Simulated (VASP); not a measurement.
# Ti3AlN4 (I4/mmm) in VASP: notebook, part 2 of 2

VASP 6.6.1.

## 3. Single point, PBE, collinear spin

This run uses another cell than the first one, of 12.44 Å³/atom.

INCAR reads:

```
PREC = Accurate
ENCUT = 520
EDIFF = 1E-6
ISMEAR = 0
SIGMA = 0.1
LREAL = False
LASPH = True
NELM = 150
ALGO = Normal
ISIF = 2
LWAVE = False
LCHARG = False
ISPIN = 2
MAGMOM = 1 1 -1 0 0 0 0 0
LORBIT = 11
LMAXMIX = 4
GGA = PE
NBANDS = 44
```

KPOINTS reads:

```
Automatic mesh
0
Gamma
  6 6 6
```

POSCAR reads:

```
Ti3AlN4
1.0
   -2.3173354700      2.3173354700      4.6346709300
    2.3173354700     -2.3173354700      4.6346709300
    2.3173354700      2.3173354700     -4.6346709300
Ti Al N
3 1 4
Direct
    0.7500000000      0.2500000000      0.5000000000
    0.2500000000      0.7500000000      0.5000000000
    0.5000000000      0.5000000000      0.0000000000
    0.0000000000      0.0000000000      0.0000000000
    0.5000000000      0.0000000000      0.5000000000
    0.0000000000      0.5000000000      0.5000000000
    0.2500000000      0.2500000000      0.0000000000
    0.7500000000      0.7500000000      0.0000000000
```

Potentials or basis: VASP PAW PBE potentials, release 64 (Ti_sv, Al, N).

Command:

```console
cat potpaw_PBE.64/Ti_sv/POTCAR potpaw_PBE.64/Al/POTCAR potpaw_PBE.64/N/POTCAR > POTCAR
mpirun -np 1 vasp_std > vasp.out
```

OUTCAR:

```text
PREC = Accurate
   ENCUT = 520
   EDIFF = 1E-6
   ISMEAR = 0
   LREAL = False
   LASPH = True
   NELM = 150
   ISIF = 2
   ISPIN = 2
   LORBIT = 11
   GGA = PE

 ion  position               nearest neighbor table
   1  0.750  0.250  0.500-   5 2.32   6 2.32   7 2.32   8 2.32   8 2.32   7 2.32
   2  0.250  0.750  0.500-   5 2.32   6 2.32   7 2.32   8 2.32   7 2.32   8 2.32
   3  0.500  0.500  0.000-   7 2.32   8 2.32   5 2.32   6 2.32   5 2.32   6 2.32
   4  0.000  0.000  0.000-   7 2.32   8 2.32   5 2.32   6 2.32   6 2.32   5 2.32
   5  0.500  0.000  0.500-   1 2.32   2 2.32   3 2.32   4 2.32   3 2.32   4 2.32
   6  0.000  0.500  0.500-   1 2.32   2 2.32   3 2.32   4 2.32   4 2.32   3 2.32
   7  0.250  0.250  0.000-   3 2.32   4 2.32   1 2.32   2 2.32   2 2.32   1 2.32
   8  0.750  0.750  0.000-   3 2.32   4 2.32   1 2.32   2 2.32   1 2.32   2 2.32

  LATTYP: Found a body centered tetragonal cell.
 ALAT       =     4.6346709400
 C/A-ratio  =     1.9999999957

  Lattice vectors:

 A1 = (  -2.3173354700,   2.3173354700,   4.6346709300)
 A2 = (   2.3173354700,  -2.3173354700,   4.6346709300)
 A3 = (   2.3173354700,   2.3173354700,  -4.6346709300)

Analysis of symmetry for initial positions (statically):
=====================================================================
 Subroutine PRICEL returns:
 Original cell was already a primitive cell.

 Routine SETGRP: Setting up the symmetry group for a
 body centered tetragonal supercell.

 Subroutine GETGRP returns: Found 16 space group operations
 (whereof 16 operations were pure point group operations)
 out of a pool of 16 trial point group operations.

The static configuration has the point symmetry D_4h.

Analysis of symmetry for dynamics (positions and initial velocities):
=====================================================================
 Subroutine PRICEL returns:
 Original cell was already a primitive cell.

 Routine SETGRP: Setting up the symmetry group for a
 body centered tetragonal supercell.

 Subroutine GETGRP returns: Found 16 space group operations
[... 1250 lines left out ...]
      1     -50.3487      1.00000
      2     -50.3272      1.00000
      3     -50.2891      1.00000
      4     -26.5910      1.00000
      5     -26.5910      1.00000
      6     -26.5834      1.00000
[... 1045 lines left out ...]
     40       9.5631      0.00000
     41       9.7703      0.00000

 [... further k-points ...]

 [bands above 41 left out]

------------------------ aborting loop because EDIFF is reached ----------------------------------------

  FORCE on cell =-STRESS in cart. coord.  units (eV):
  Direction    XX          YY          ZZ          XY          YZ          ZX
  --------------------------------------------------------------------------------------
  -------------------------------------------------------------------------------------
  Total      -25.4758636    -25.4758636    -24.4775018      0.0000000      0.0000000      0.0000000
  in kB     -409.9989873   -409.9989873   -393.9317273      0.0000000      0.0000000      0.0000000
  external PRESSURE =    -404.6432340 kB  Pullay stress =       0.0000000 kB

 VOLUME and BASIS-vectors are now :
 -----------------------------------------------------------------------------
  energy-cutoff  :      520.00
  volume of cell :       99.55
      direct lattice vectors                 reciprocal lattice vectors
    -2.317335470  2.317335470  4.634670930     0.000000000  0.215765048  0.107882524
     2.317335470 -2.317335470  4.634670930     0.215765048  0.000000000  0.107882524
     2.317335470  2.317335470 -4.634670930     0.215765048  0.215765048  0.000000000

 POSITION                                       TOTAL-FORCE (eV/Angst)
 -----------------------------------------------------------------------------------
     -0.00000      2.31734      2.31734         0.000000      0.000000      0.000000
      2.31734     -0.00000      2.31734         0.000000      0.000000      0.000000
      0.00000      0.00000      4.63467         0.000000      0.000000      0.000000
      0.00000      0.00000      0.00000         0.000000      0.000000      0.000000
      0.00000      2.31734      0.00000         0.000000      0.000000      0.000000
      2.31734      0.00000      0.00000         0.000000      0.000000      0.000000
      0.00000      0.00000      2.31734         0.000000      0.000000     -0.876435
      0.00000      0.00000      6.95201        -0.000000     -0.000000      0.876435
 -----------------------------------------------------------------------------------
    total drift:                               -0.000000      0.000000      0.000000

  FREE ENERGIE OF THE ION-ELECTRON SYSTEM (eV)
  ---------------------------------------------------
  free  energy   TOTEN  =       -68.6492285661 eV

  energy  without entropy=      -68.6187035688  energy(sigma->0) =      -68.63396607

 total charge

# of ion       s       p       d       tot
------------------------------------------
    1        2.141   6.114   1.737   9.991
    2        2.141   6.114   1.737   9.991
    3        2.139   6.112   1.747   9.999
    4        0.314   0.245   0.000   0.560
    5        1.240   2.345   0.000   3.585
    6        1.240   2.345   0.000   3.585
    7        1.239   2.346   0.000   3.585
    8        1.239   2.346   0.000   3.585
--------------------------------------------------
tot         11.694  27.967   5.221  44.881

 magnetization (x)

# of ion       s       p       d       tot
------------------------------------------
    1        0.000   0.000   0.000   0.000
    2        0.000   0.000   0.000   0.000
    3        0.000   0.000   0.001   0.001
    4        0.000   0.000   0.000   0.000
    5        0.000  -0.000   0.000  -0.000
    6        0.000  -0.000   0.000  -0.000
    7        0.000   0.000   0.000   0.000
    8        0.000   0.000   0.000   0.000
--------------------------------------------------
tot          0.000  -0.000   0.002   0.002
```

Run time: 15 min. Hardware: 1 thread of Intel Xeon 8259CL, shared host; peak memory 0.44 GiB.

What came out:

```
Free energy                                           : -68.6492 eV
Pressure                                              : -40.5 GPa
Largest force                                         : 0.876 eV/Å
Net moment                                            : 0.00 μB per cell
Valence electrons inside the program's atomic spheres : Ti 9.99, 10.00 (each value once); Al 0.56; N 3.58
```

Forces in eV/Å, atoms in the order of the input:
```
Ti   0.000  0.000  0.000
Ti   0.000  0.000  0.000
Ti   0.000  0.000  0.000
Al   0.000  0.000  0.000
N    0.000  0.000  0.000
N    0.000  0.000  0.000
N    0.000  0.000 -0.876
N    0.000  0.000  0.876
```

Stress tensor (GPa, compression positive):
```
-41.00   0.00   0.00
  0.00 -41.00   0.00
  0.00   0.00 -39.39
```

Caveat: the cell stands under tension.
